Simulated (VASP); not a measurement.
# Mn (P6_3/mmc) in VASP: notebook

Runs on Mn. Level: PBEsol. Tasks: single point.

Everything below comes from runs of VASP 6.6.1. Logs are shortened: lines on timing, memory, paths and dates and some standing lists are left out, and cuts for length are marked.

## Step 1: The cell of the first run

Symmetry: P6_3/mmc, No. 194, hexagonal system. The conventional cell has a = 2.455 Å, b = 2.455 Å, c = 7.918 Å, α = 90.00°, β = 90.00°, γ = 120.00°. Mn (site symmetry -3m) has 12 Mn at 2.43 to 2.46 Å within 3.2 Å. Within 3.2 Å of Mn (site symmetry -6m2) lie 12 Mn at 2.43 to 2.46 Å.

## Step 2: Single point, PBEsol

INCAR reads:

```
SYSTEM = Mn
PREC     = Accurate       ! precision mode
ENCUT    = 520            ! plane-wave cutoff, eV
EDIFF    = 1E-6           ! SCF threshold, eV
ISMEAR   = -1             ! smearing method
SIGMA    = 0.1            ! smearing width, eV
LREAL    = .FALSE.        ! projectors in reciprocal space
LASPH    = .TRUE.         ! aspherical terms in the spheres
NELM     = 80             ! most SCF steps
ALGO     = Normal         ! electronic algorithm
ISIF     = 2              ! what is computed and relaxed
LWAVE    = .FALSE.        ! write WAVECAR
LCHARG   = .TRUE.         ! write CHGCAR
GGA      = PS             ! functional
LELF     = .TRUE.         ! ELF
LVHAR    = .TRUE.       
NBANDS   = 34             ! bands
```

KPOINTS reads:

```
regular mesh
0
G
  14 14 4
  0 0 0
```

POSCAR reads:

```
Mn
1.0
    2.4550457766      0.0000000000      0.0000000000
   -1.2275228883      2.1261320100      0.0000000000
    0.0000000000      0.0000000000      7.9176401885
Mn
4
Direct
    1.0000000000      0.0000000000      1.0000000000
    1.0000000000      0.0000000000      0.5000000000
    0.3333333333      0.6666666667      0.2500000000
    0.6666666667      0.3333333333      0.7500000000
```

Potentials or basis: VASP PAW PBE potentials, release 64 (Mn_pv).

On the command line:

```console
$ cat potpaw_PBE.64/Mn_pv/POTCAR > POTCAR
$ mpirun -np 1 vasp_std > vasp.out
```

OUTCAR:

```text
SYSTEM = Mn
   PREC = Accurate
   ENCUT = 520
   EDIFF = 1E-6
   ISMEAR = -1
   LREAL = .FALSE.
   LASPH = .TRUE.
   NELM = 80
   ISIF = 2
   GGA = PS

 ion  position               nearest neighbor table
   1  0.000  0.000  0.000-   3 2.43   4 2.43   4 2.43   3 2.43   4 2.43   3 2.43
   2  0.000  0.000  0.500-   3 2.43   4 2.43   4 2.43   3 2.43   4 2.43   3 2.43
   3  0.333  0.667  0.250-   1 2.43   2 2.43   1 2.43   2 2.43   1 2.43   2 2.43
   4  0.667  0.333  0.750-   1 2.43   2 2.43   1 2.43   2 2.43   1 2.43   2 2.43

  LATTYP: Found a hexagonal cell.
 ALAT       =     2.4550457766
 C/A-ratio  =     3.2250478846

  Lattice vectors:

 A1 = (   2.4550457766,   0.0000000000,   0.0000000000)
 A2 = (  -1.2275228883,   2.1261320100,   0.0000000000)
 A3 = (   0.0000000000,   0.0000000000,   7.9176401885)

Analysis of symmetry for initial positions (statically):
=====================================================================
 Subroutine PRICEL returns:
 Original cell was already a primitive cell.

 Routine SETGRP: Setting up the symmetry group for a
 hexagonal supercell.

 Subroutine GETGRP returns: Found 24 space group operations
 (whereof 12 operations were pure point group operations)
 out of a pool of 24 trial point group operations.

The static configuration has the point symmetry D_3d.
 The point group associated with its full space group is D_6h.

Analysis of symmetry for dynamics (positions and initial velocities):
=====================================================================
 Subroutine PRICEL returns:
 Original cell was already a primitive cell.

 Routine SETGRP: Setting up the symmetry group for a
 hexagonal supercell.

 Subroutine GETGRP returns: Found 24 space group operations
 (whereof 12 operations were pure point group operations)
 out of a pool of 24 trial point group operations.

The dynamic configuration has the point symmetry D_3d.
 The point group associated with its full space group is D_6h.

 Subroutine INISYM returns: Found 24 space group operations
 (whereof 12 operations are pure point group operations),
 and found     1 'primitive' translations

----------------------------------------------------------------------------------------

                                     Primitive cell

  volume of cell :      41.3281

  direct lattice vectors                    reciprocal lattice vectors
     2.455045777  0.000000000  0.000000000     0.407324380  0.235168841  0.000000000
    -1.227522888  2.126132010  0.000000000     0.000000000  0.470337681  0.000000000
     0.000000000  0.000000000  7.917640189     0.000000000  0.000000000  0.126300258

  length of vectors
     2.455045777  2.455045777  7.917640189     0.470337681  0.470337681  0.126300258

  position of ions in fractional coordinates (direct lattice)
     0.000000000  0.000000000  0.000000000
     0.000000000  0.000000000  0.500000000
     0.333333333  0.666666667  0.250000000
     0.666666667  0.333333333  0.750000000

  ion indices of the primitive-cell ions
   primitive index   ion index
                 1           1
                 2           2
                 3           3
                 4           4

----------------------------------------------------------------------------------------

 KPOINTS: regular mesh

Automatic generation of k-mesh.
 Grid dimensions read from file:
 generate k-points for:   14   14    4

 Generating k-lattice:

  Cartesian coordinates                     Fractional coordinates (reciprocal lattice)
     0.029094599  0.016797774  0.000000000     0.071428571 -0.000000000  0.000000000
     0.000000000  0.033595549  0.000000000     0.000000000  0.071428571  0.000000000
     0.000000000  0.000000000  0.031575065     0.000000000  0.000000000  0.250000000

  Length of vectors
     0.033595549  0.033595549  0.031575065

  Shift w.r.t. Gamma in fractional coordinates (k-lattice)
     0.000000000  0.000000000  0.000000000

 Subroutine IBZKPT returns following result:
 ===========================================

 Found     72 irreducible k-points:

 Following reciprocal coordinates:
            Coordinates               Weight
  0.000000  0.000000  0.000000      1.000000
  0.071429  0.000000  0.000000      6.000000
  0.142857  0.000000  0.000000      6.000000
  0.214286 -0.000000  0.000000      6.000000
  0.285714  0.000000  0.000000      6.000000
  0.357143 -0.000000  0.000000      6.000000
[... 16 lines left out ...]
  0.285714  0.285714  0.000000      6.000000
  0.357143  0.285714  0.000000      6.000000
 [... further k-points ...]
   k-points           NKPTS =     72   k-points in BZ     NKDIM =     72   number of bands    NBANDS=     34
   number of dos      NEDOS =    301   number of ions     NIONS =      4
   total plane-waves  NPLWV =  19440
   dimension x,y,z NGX =    18 NGY =   18 NGZ =   60
   dimension x,y,z NGXF=    36 NGYF=   36 NGZF=  120
   ions per type =               4
   NGX,Y,Z   is equivalent  to a cutoff of  12.19, 12.19, 12.60 a.u.
   NGXF,Y,Z  is equivalent  to a cutoff of  24.38, 24.38, 25.20 a.u.
 SYSTEM =  Mn
   PREC   = accura    normal or accurate (medium, high low for compatibility)
   ISTART =      0    job   : 0-new  1-cont  2-samecut
   ICHARG =      2    charge: 1-file 2-atom 10-const
   ISPIN  =      1    spin polarized calculation?
   LNONCOLLINEAR =      F non collinear calculations
   LSORBIT =      F    spin-orbit coupling
   LASPH  =      T    aspherical Exc in radial PAW
   ENCUT  =  520.0 eV  38.22 Ry    6.18 a.u.   4.56  4.56 14.72*2*pi/ulx,y,z
   NELM   =     80;   NELMIN=  2; NELMDL= -5     # of ELM steps
   EDIFF  = 0.1E-05   stopping-criterion for ELM
   LREAL  =      F    real-space projection
   EDIFFG = 0.1E-04   stopping-criterion for IOM
   NSW    =      0    number of steps for IOM
   IBRION =     -1    ionic relax: 0-MD 1-quasi-New 2-CG
   NFREE  =      0    steps in history (QN), initial steepest desc. (CG)
   ISIF   =      2    stress and relaxation
   ISYM   =      2    0-nonsym 1-usesym 2-fastsym
   POTIM  = 0.5000    time-step for ionic-motion
   TEBEG  =    0.0;   TEEND  =   0.0 temperature during run
   PSTRESS=    0.0 pullay stress
   NELECT =      52.0000    total number of electrons
   NUPDOWN=      -1.0000    fix difference up-down
   EMIN   =  10.00;   EMAX   =-10.00  energy-range for DOS
   EFERMI =   0.00;   METHOD = LEGACY
   ISMEAR =    -1;   SIGMA  =   0.10  broadening in eV -4-tet -1-fermi 0-gaus
   EFERMI_NEDOS =   21; number of points for ismear=-14 and -15
   IALGO  =     38    algorithm
   IMIX   =      4    mixing-type and parameters
     AMIX     =   0.40;   BMIX     =  1.00
     AMIX_MAG =   1.60;   BMIX_MAG =  1.00
  volume/ion in A,a.u.               =      10.33        69.72
  Fermi-wavevector in a.u.,A,eV,Ry     =   1.767370  3.339845 42.499102  3.123596
  Thomas-Fermi vector in A             =   2.834769
   LORBIT       =      0    0 simple, 1 ext, 2 COOP (PROOUT), +10 PAW based schemes
   GGA     = PS    functional components
   LHFCALC =     F    Hartree Fock is set to
   AEXX    =    0.0000 exact exchange contribution
   IVDW    =     0    specifies the selected vdW correction
   LEPSILON=     F    determine dielectric tensor
   LRPA    =     F    only Hartree local field effects (RPA)
 non-spin polarized calculation
  energy-cutoff  :      520.00
  volume of cell :       41.33
 maximum number of plane-waves:      1140
   NGX =  9   NGY =  9   NGZ = 29

 number of electron      52.0000036 magnetization

 Free energy of the ion-electron system (eV)
  ---------------------------------------------------
  ext. energy  EPLUGINS =         0.00000000
  ---------------------------------------------------
  free energy    TOTEN  =       -38.90952987 eV

  energy without entropy =      -38.74323715  energy(sigma->0) =      -38.82638351

 E-fermi :  10.8365     XC(G=0): -14.4297

 val. band max:       10.8362259356   @ k =   0.0714   0.0714   0.0000
 cond. band min:      10.8419243345   @ k =   0.3571   0.2143   0.2500
 fundamental gap:      0.0056983989
 Fermi energy:        10.8364526303

 k-point     1 :       0.0000    0.0000    0.0000
  band No.  band energies     occupation
      1     -37.4418      2.00000
      2     -37.0355      2.00000
      3     -36.9648      2.00000
      4     -36.6718      2.00000
      5     -36.6718      2.00000
      6     -36.6143      2.00000
[... 26 lines left out ...]
     33      12.0468      0.00001
     34      12.0468      0.00001

 k-point     2 :       0.0714    0.0000    0.0000
  band No.  band energies     occupation
      1     -37.4272      2.00000
      2     -37.0392      2.00000
      3     -36.9703      2.00000
      4     -36.7032      2.00000
      5     -36.6820      2.00000
      6     -36.6379      2.00000
[... 26 lines left out ...]
     33      12.0325      0.00001
     34      12.1147      0.00001

 k-point     3 :       0.1429    0.0000    0.0000
  band No.  band energies     occupation
      1     -37.3851      2.00000
      2     -37.0560      2.00000
      3     -36.9951      2.00000
      4     -36.7886      2.00000
      5     -36.7102      2.00000
      6     -36.6985      2.00000
[... 26 lines left out ...]
     33      12.1455      0.00000
     34      12.3244      0.00000

 k-point     4 :       0.2143   -0.0000    0.0000
  band No.  band energies     occupation
      1     -37.3216      2.00000
      2     -37.1001      2.00000
      3     -37.0609      2.00000
      4     -36.9056      2.00000
      5     -36.8258      2.00000
      6     -36.7628      2.00000
[... 26 lines left out ...]
     33      12.5691      0.00000
     34      12.6433      0.00000

 k-point     5 :       0.2857    0.0000    0.0000
  band No.  band energies     occupation
      1     -37.2606      2.00000
      2     -37.1693      2.00000
      3     -37.1609      2.00000
      4     -37.0302      2.00000
      5     -36.9728      2.00000
      6     -36.8067      2.00000
[... 621 lines left out ...]
 k-point    22 :       0.3571    0.2143    0.0000
  band No.  band energies     occupation
      1     -37.3024      2.00000
      2     -37.2979      2.00000
      3     -37.1787      2.00000
      4     -37.1540      2.00000
      5     -37.0588      2.00000
      6     -36.9988      2.00000
[... 26 lines left out ...]
     33      15.6940      0.00000
     34      16.8210      0.00000

 k-point    23 :       0.2857    0.2857    0.0000
  band No.  band energies     occupation
      1     -37.2607      2.00000
      2     -37.2579      2.00000
      3     -37.1870      2.00000
      4     -37.1060      2.00000
      5     -37.0908      2.00000
      6     -37.0681      2.00000
[... 26 lines left out ...]
     33      15.9023      0.00000
     34      17.1511      0.00000

 k-point    24 :       0.3571    0.2857    0.0000
  band No.  band energies     occupation
      1     -37.2500      2.00000
      2     -37.2344      2.00000
      3     -37.1593      2.00000
      4     -37.1409      2.00000
      5     -37.1363      2.00000
      6     -37.0513      2.00000
[... 26 lines left out ...]
     33      17.2080      0.00000
     34      17.8290      0.00000

 [... further k-points ...]

------------------------ aborting loop because EDIFF is reached ----------------------------------------

  FORCE on cell =-STRESS in cart. coord.  units (eV):
  Direction    XX          YY          ZZ          XY          YZ          ZX
  --------------------------------------------------------------------------------------
  -------------------------------------------------------------------------------------
  Total       -0.0068393     -0.0068393     -0.0427237      0.0000000      0.0000000      0.0000000
  in kB       -0.2651400     -0.2651400     -1.6562819      0.0000000      0.0000000      0.0000000
  external PRESSURE =      -0.7288540 kB  Pullay stress =       0.0000000 kB

 VOLUME and BASIS-vectors are now :
 -----------------------------------------------------------------------------
  energy-cutoff  :      520.00
  volume of cell :       41.33
      direct lattice vectors                 reciprocal lattice vectors
     2.455045777  0.000000000  0.000000000     0.407324380  0.235168841  0.000000000
    -1.227522888  2.126132010  0.000000000     0.000000000  0.470337681  0.000000000
     0.000000000  0.000000000  7.917640189     0.000000000  0.000000000  0.126300258

 POSITION                                       TOTAL-FORCE (eV/Angst)
 -----------------------------------------------------------------------------------
      0.00000      0.00000      0.00000         0.000000     -0.000000     -0.000000
      0.00000      0.00000      3.95882         0.000000     -0.000000     -0.000000
     -0.00000      1.41742      1.97941         0.000000     -0.000000      0.000000
      1.22752      0.70871      5.93823        -0.000000      0.000000     -0.000000
 -----------------------------------------------------------------------------------
    total drift:                                0.000000     -0.000000      0.000000

  FREE ENERGIE OF THE ION-ELECTRON SYSTEM (eV)
  ---------------------------------------------------
  free  energy   TOTEN  =       -38.9095298668 eV

  energy  without entropy=      -38.7432371547  energy(sigma->0) =      -38.82638351
```

Wall time 57 s (1 thread of Intel Xeon Platinum 8488C (Sapphire Rapids), shared host); peak memory 0.2 GiB.

Results:

```yaml
Free_energy: -38.9095 eV
Pressure: -0.1 GPa
Band_gap_on_the_k_mesh: zero (band 26 reaches 12.23 eV, above the bottom of band 27 at 10.00 eV)
```

Levels at points of the mesh, in eV from the Fermi level:
| k point | band 22 | band 23 | band 24 | band 25 | band 26 | band 27 | band 28 | band 29 | band 30 | band 31 |
| --- | --- | --- | --- | --- | --- | --- | --- | --- | --- | --- |
| (0.00, 0.00, 0.00) | -1.24 | -1.06 | -0.82 | -0.82 | -0.74 | -0.74 | 0.25 | 0.25 | 0.73 | 0.73 |
| (0.50, 0.00, 0.00) | -1.34 | -0.58 | 0.11 | 0.12 | 1.40 | 1.85 | 1.86 | 1.95 | 1.97 | 2.09 |
| (0.00, 0.00, 0.50) | -1.14 | -0.96 | -0.96 | -0.96 | -0.96 | -0.69 | -0.69 | 0.53 | 0.53 | 0.53 |
| (0.50, 0.00, 0.50) | -0.94 | -0.44 | -0.44 | 0.25 | 0.25 | 1.37 | 1.37 | 1.88 | 1.88 | 2.07 |

Caveat: the PAW data sets were made with another functional, which shifts forces and pressure a little; the run has no spin polarisation. Spin polarisation is off, so any magnetic state and its effect on volume and gap are missing.

[end of part 1 of 2]
